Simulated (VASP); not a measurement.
# Zn6O (Im-3) in VASP: single point with PBE

Aim: the single point of Zn6O with PBE.

Program: VASP 6.6.1. These are calculated values, not measurements. Logs are shortened: lines on timing, memory, paths and dates and some standing lists are left out, and cuts for length are marked.

### Step 1. The cell of the first run

It takes space group Im-3 (No. 204, cubic). Conventional cell: a = 6.782 Å, b = 6.782 Å, c = 6.782 Å, α = 90.00°, β = 90.00°, γ = 90.00°. Zn (site symmetry mm2) has 5 Zn at 2.43 to 2.49 Å within 3.2 Å. Within 4.7 Å of O (site symmetry m-3) lie 24 Zn at 3.60 to 4.03 Å.

The cell was generated, and may not be a known phase.

### Step 2. Single point, PBE

Contents of INCAR:

```
SYSTEM = Zn6O
PREC     = Accurate       ! precision mode
ENCUT    = 600            ! plane-wave cutoff, eV
EDIFF    = 1E-6           ! SCF threshold, eV
ISMEAR   = 0              ! smearing method
SIGMA    = 0.2            ! smearing width, eV
LREAL    = .False.        ! projectors in reciprocal space
LASPH    = .True.         ! aspherical terms in the spheres
NELM     = 120            ! most SCF steps
ALGO     = Normal         ! electronic algorithm
ISIF     = 2              ! what is computed and relaxed
LWAVE    = .False.        ! write WAVECAR
LCHARG   = .False.        ! write CHGCAR
GGA      = PE             ! functional
NBANDS   = 48             ! bands
GGA_COMPAT= .False.
```

Contents of KPOINTS:

```
Automatic mesh
0
Gamma
  4 4 4
  0 0 0
```

Contents of POSCAR:

```
Zn6O
1.0
   -3.3907740322      3.3907740322      3.3907740322
    3.3907740322     -3.3907740322      3.3907740322
    3.3907740322      3.3907740322     -3.3907740322
Zn O
6 1
Direct
    0.5000000000      0.1789893917      0.6789893917
    0.5000000000      0.8210106083      0.3210106083
    0.6789893917      0.5000000000      0.1789893917
    0.3210106083      0.5000000000      0.8210106083
    0.1789893917      0.6789893917      0.5000000000
    0.8210106083      0.3210106083      0.5000000000
    0.0000000000      0.0000000000      0.0000000000
```

Potentials or basis: VASP PAW PBE potentials, release 64 (Zn, O).

Command:

```bash
$ cat potpaw_PBE.64/Zn/POTCAR potpaw_PBE.64/O/POTCAR > POTCAR
$ mpirun -np 1 vasp_std > vasp.out
```

OUTCAR:

```text
SYSTEM = Zn6O
   PREC = Accurate
   ENCUT = 600
   EDIFF = 1E-6
   ISMEAR = 0
   LREAL = .False.
   LASPH = .True.
   NELM = 120
   ISIF = 2
   GGA = PE

 ion  position               nearest neighbor table
   1  0.500  0.179  0.679-   2 2.43   3 2.49   4 2.49   6 2.49   5 2.49
   2  0.500  0.821  0.321-   1 2.43   3 2.49   5 2.49   6 2.49   4 2.49
   3  0.679  0.500  0.179-   4 2.43   2 2.49   5 2.49   6 2.49   1 2.49
   4  0.321  0.500  0.821-   3 2.43   2 2.49   1 2.49   5 2.49   6 2.49
   5  0.179  0.679  0.500-   6 2.43   2 2.49   4 2.49   1 2.49   3 2.49
   6  0.821  0.321  0.500-   5 2.43   3 2.49   4 2.49   1 2.49   2 2.49
   7  0.000  0.000  0.000-

  LATTYP: Found a body centered cubic cell.
 ALAT       =     6.7815480644

  Lattice vectors:

 A1 = (  -3.3907740322,   3.3907740322,   3.3907740322)
 A2 = (   3.3907740322,  -3.3907740322,   3.3907740322)
 A3 = (   3.3907740322,   3.3907740322,  -3.3907740322)

Analysis of symmetry for initial positions (statically):
=====================================================================
 Subroutine PRICEL returns:
 Original cell was already a primitive cell.

 Routine SETGRP: Setting up the symmetry group for a
 body centered cubic supercell.

 Subroutine GETGRP returns: Found 24 space group operations
 (whereof 24 operations were pure point group operations)
 out of a pool of 48 trial point group operations.

The static configuration has the point symmetry T_h .

Analysis of symmetry for dynamics (positions and initial velocities):
=====================================================================
 Subroutine PRICEL returns:
 Original cell was already a primitive cell.

 Routine SETGRP: Setting up the symmetry group for a
 body centered cubic supercell.

 Subroutine GETGRP returns: Found 24 space group operations
 (whereof 24 operations were pure point group operations)
 out of a pool of 48 trial point group operations.

The dynamic configuration has the point symmetry T_h .

 Subroutine INISYM returns: Found 24 space group operations
 (whereof 24 operations are pure point group operations),
 and found     1 'primitive' translations

----------------------------------------------------------------------------------------

                                     Primitive cell

  volume of cell :     155.9396

  direct lattice vectors                    reciprocal lattice vectors
    -3.390774032  3.390774032  3.390774032     0.000000000  0.147458956  0.147458956
     3.390774032 -3.390774032  3.390774032     0.147458956  0.000000000  0.147458956
     3.390774032  3.390774032 -3.390774032     0.147458956  0.147458956  0.000000000

  length of vectors
     5.872992901  5.872992901  5.872992901     0.208538456  0.208538456  0.208538456

  position of ions in fractional coordinates (direct lattice)
     0.500000000  0.178989392  0.678989392
     0.500000000  0.821010608  0.321010608
     0.678989392  0.500000000  0.178989392
     0.321010608  0.500000000  0.821010608
     0.178989392  0.678989392  0.500000000
     0.821010608  0.321010608  0.500000000
     0.000000000  0.000000000  0.000000000

  ion indices of the primitive-cell ions
   primitive index   ion index
                 1           1
                 2           2
                 3           3
                 4           4
                 5           5
                 6           6
                 7           7

----------------------------------------------------------------------------------------

 KPOINTS: Automatic mesh

Automatic generation of k-mesh.
 Grid dimensions read from file:
 generate k-points for:    4    4    4

 Generating k-lattice:

  Cartesian coordinates                     Fractional coordinates (reciprocal lattice)
     0.000000000  0.036864739  0.036864739     0.250000000  0.000000000  0.000000000
     0.036864739  0.000000000  0.036864739     0.000000000  0.250000000  0.000000000
     0.036864739  0.036864739  0.000000000     0.000000000  0.000000000  0.250000000

  Length of vectors
     0.052134614  0.052134614  0.052134614

  Shift w.r.t. Gamma in fractional coordinates (k-lattice)
     0.000000000  0.000000000  0.000000000

 Subroutine IBZKPT returns following result:
 ===========================================

 Found      8 irreducible k-points:

 Following reciprocal coordinates:
            Coordinates               Weight
  0.000000  0.000000  0.000000      1.000000
  0.250000  0.000000  0.000000     12.000000
  0.500000  0.000000  0.000000      6.000000
  0.250000  0.250000  0.000000     24.000000
  0.250000  0.250000  0.250000      2.000000
 -0.250000  0.250000  0.250000      6.000000
  0.500000  0.500000  0.250000     12.000000
  0.500000  0.500000  0.500000      1.000000
   k-points           NKPTS =      8   k-points in BZ     NKDIM =      8   number of bands    NBANDS=     48
   number of dos      NEDOS =    301   number of ions     NIONS =      7
   total plane-waves  NPLWV = 110592
   dimension x,y,z NGX =    48 NGY =   48 NGZ =   48
   dimension x,y,z NGXF=    96 NGYF=   96 NGZF=   96
   ions per type =               6   1
   NGX,Y,Z   is equivalent  to a cutoff of  13.59, 13.59, 13.59 a.u.
   NGXF,Y,Z  is equivalent  to a cutoff of  27.17, 27.17, 27.17 a.u.
 SYSTEM =  Zn6O
   PREC   = accura    normal or accurate (medium, high low for compatibility)
   ISTART =      0    job   : 0-new  1-cont  2-samecut
   ICHARG =      2    charge: 1-file 2-atom 10-const
   ISPIN  =      1    spin polarized calculation?
   LNONCOLLINEAR =      F non collinear calculations
   LSORBIT =      F    spin-orbit coupling
   LASPH  =      T    aspherical Exc in radial PAW
   ENCUT  =  600.0 eV  44.10 Ry    6.64 a.u.  11.73 11.73 11.73*2*pi/ulx,y,z
   NELM   =    120;   NELMIN=  2; NELMDL= -5     # of ELM steps
   EDIFF  = 0.1E-05   stopping-criterion for ELM
   LREAL  =      F    real-space projection
   EDIFFG = 0.1E-04   stopping-criterion for IOM
   NSW    =      0    number of steps for IOM
   IBRION =     -1    ionic relax: 0-MD 1-quasi-New 2-CG
   NFREE  =      0    steps in history (QN), initial steepest desc. (CG)
   ISIF   =      2    stress and relaxation
   ISYM   =      2    0-nonsym 1-usesym 2-fastsym
   POTIM  = 0.5000    time-step for ionic-motion
   TEBEG  =    0.0;   TEEND  =   0.0 temperature during run
   PSTRESS=    0.0 pullay stress
   NELECT =      78.0000    total number of electrons
   NUPDOWN=      -1.0000    fix difference up-down
   EMIN   =  10.00;   EMAX   =-10.00  energy-range for DOS
   EFERMI =   0.00;   METHOD = LEGACY
   ISMEAR =     0;   SIGMA  =   0.20  broadening in eV -4-tet -1-fermi 0-gaus
   EFERMI_NEDOS =   21; number of points for ismear=-14 and -15
   IALGO  =     38    algorithm
   IMIX   =      4    mixing-type and parameters
     AMIX     =   0.40;   BMIX     =  1.00
     AMIX_MAG =   1.60;   BMIX_MAG =  1.00
  volume/ion in A,a.u.               =      22.28       150.33
  Fermi-wavevector in a.u.,A,eV,Ry     =   1.299534  2.455762 22.977351  1.688788
  Thomas-Fermi vector in A             =   2.430791
   LORBIT       =      0    0 simple, 1 ext, 2 COOP (PROOUT), +10 PAW based schemes
   GGA     = PE    functional components
   LHFCALC =     F    Hartree Fock is set to
   AEXX    =    0.0000 exact exchange contribution
   IVDW    =     0    specifies the selected vdW correction
   LEPSILON=     F    determine dielectric tensor
   LRPA    =     F    only Hartree local field effects (RPA)
 non-spin polarized calculation
 Gauss-broadening in eV      SIGMA  =   0.20
  energy-cutoff  :      600.00
  volume of cell :      155.94
 maximum number of plane-waves:      5233
 NGX is ok and might be reduce to    48

 number of electron      78.0000023 magnetization

 Free energy of the ion-electron system (eV)
  ---------------------------------------------------
  ext. energy  EPLUGINS =         0.00000000
  ---------------------------------------------------
  free energy    TOTEN  =        -7.57195297 eV

  energy without entropy =       -7.49518580  energy(sigma->0) =       -7.53356939

 E-fermi :  -0.4027     XC(G=0):  -8.9615

 val. band max:       -0.4581205895   @ k =   0.5000   0.5000   0.2500
 cond. band min:      -0.3384199553   @ k =   0.5000   0.0000   0.0000
 fundamental gap:      0.1197006342
 Fermi energy:        -0.4027234121

 k-point     1 :       0.0000    0.0000    0.0000
  band No.  band energies     occupation
      1     -15.2557      2.00000
      2      -8.9430      2.00000
      3      -8.1132      2.00000
      4      -8.1132      2.00000
      5      -8.1132      2.00000
      6      -7.9651      2.00000
[... 40 lines left out ...]
     47       6.4903      0.00000
     48       7.1470      0.00000

 k-point     2 :       0.2500    0.0000    0.0000
  band No.  band energies     occupation
      1     -15.2538      2.00000
      2      -8.8132      2.00000
      3      -8.2559      2.00000
      4      -8.1263      2.00000
      5      -8.0826      2.00000
      6      -7.9715      2.00000
[... 40 lines left out ...]
     47       5.6193      0.00000
     48       5.9157      0.00000

 k-point     3 :       0.5000    0.0000    0.0000
  band No.  band energies     occupation
      1     -15.2519      2.00000
      2      -8.6123      2.00000
      3      -8.4352      2.00000
      4      -8.1450      2.00000
      5      -8.0543      2.00000
      6      -7.9840      2.00000
[... 40 lines left out ...]
     47       5.1693      0.00000
     48       6.9687      0.00000

 k-point     4 :       0.2500    0.2500    0.0000
  band No.  band energies     occupation
      1     -15.2519      2.00000
      2      -8.6270      2.00000
      3      -8.3948      2.00000
      4      -8.2323      2.00000
      5      -7.9635      2.00000
      6      -7.9163      2.00000
[... 142 lines left out ...]
     47       4.9021      0.00000
     48       7.5169      0.00000

 k-point     7 :       0.5000    0.5000    0.2500
  band No.  band energies     occupation
      1     -15.2512      2.00000
      2      -8.5624      2.00000
      3      -8.4706      2.00000
      4      -8.1038      2.00000
      5      -8.0446      2.00000
      6      -7.9623      2.00000
[... 40 lines left out ...]
     47       5.3984      0.00000
     48       5.7703      0.00000

 k-point     8 :       0.5000    0.5000    0.5000
  band No.  band energies     occupation
      1     -15.2506      2.00000
      2      -8.5009      2.00000
      3      -8.5009      2.00000
      4      -8.0542      2.00000
      5      -8.0542      2.00000
      6      -8.0542      2.00000
[... 40 lines left out ...]
     47       6.7198      0.00000
     48       7.3316      0.00000

------------------------ aborting loop because EDIFF is reached ----------------------------------------

  FORCE on cell =-STRESS in cart. coord.  units (eV):
  Direction    XX          YY          ZZ          XY          YZ          ZX
  --------------------------------------------------------------------------------------
  -------------------------------------------------------------------------------------
  Total        0.5555231      0.5555231      0.5555231      0.0000000      0.0000000     -0.0000000
  in kB        5.7076343      5.7076343      5.7076343      0.0000000      0.0000000     -0.0000000
  external PRESSURE =       5.7076343 kB  Pullay stress =       0.0000000 kB

 VOLUME and BASIS-vectors are now :
 -----------------------------------------------------------------------------
  energy-cutoff  :      600.00
  volume of cell :      155.94
      direct lattice vectors                 reciprocal lattice vectors
    -3.390774032  3.390774032  3.390774032     0.000000000  0.147458956  0.147458956
     3.390774032 -3.390774032  3.390774032     0.147458956  0.000000000  0.147458956
     3.390774032  3.390774032 -3.390774032     0.147458956  0.147458956  0.000000000

 POSITION                                       TOTAL-FORCE (eV/Angst)
 -----------------------------------------------------------------------------------
      1.21383      3.39077      0.00000         0.008999      0.000000      0.000000
      2.17695     -0.00000      3.39077        -0.008999      0.000000      0.000000
      0.00000      1.21383      3.39077        -0.000000      0.008999      0.000000
      3.39077      2.17695     -0.00000        -0.000000     -0.008999      0.000000
      3.39077      0.00000      1.21383        -0.000000     -0.000000      0.008999
     -0.00000      3.39077      2.17695        -0.000000      0.000000     -0.008999
      0.00000      0.00000      0.00000        -0.000000      0.000000     -0.000000
 -----------------------------------------------------------------------------------
    total drift:                                0.000000      0.000000     -0.000000

  FREE ENERGIE OF THE ION-ELECTRON SYSTEM (eV)
  ---------------------------------------------------
  free  energy   TOTEN  =        -7.5719529690 eV

  energy  without entropy=       -7.4951858026  energy(sigma->0) =       -7.53356939
```

It took 95 s on 1 thread of Intel Xeon 8481C, shared host; peak memory 0.34 GiB.

What came out:

```
Free energy            : -7.5720 eV
Pressure               : 0.6 GPa
Largest force          : 0.009 eV/Å
Band gap on the k mesh : zero (bands 39 and 40 overlap by 0.97 eV)
```

Forces in eV/Å, atoms in the order of the input:
```
Zn   0.009  0.000  0.000
Zn  -0.009  0.000  0.000
Zn   0.000  0.009  0.000
Zn   0.000 -0.009  0.000
Zn   0.000  0.000  0.009
Zn   0.000  0.000 -0.009
O    0.000  0.000  0.000
```

Levels at points of the mesh, in eV from the Fermi level:
```
           k point  band 37  band 38  band 39  band 40  band 41  band 42
(0.00, 0.00, 0.00)    -1.68    -0.49    -0.49    -0.49     1.94     1.94
(0.50, 0.00, 0.00)    -0.28    -0.19     0.06     0.78     0.80     1.43
(0.50, 0.50, 0.50)    -1.90    -0.09    -0.09    -0.09     3.50     3.50
```

The gap in the log of VASP goes by the Fermi energy; the results here count the filled bands.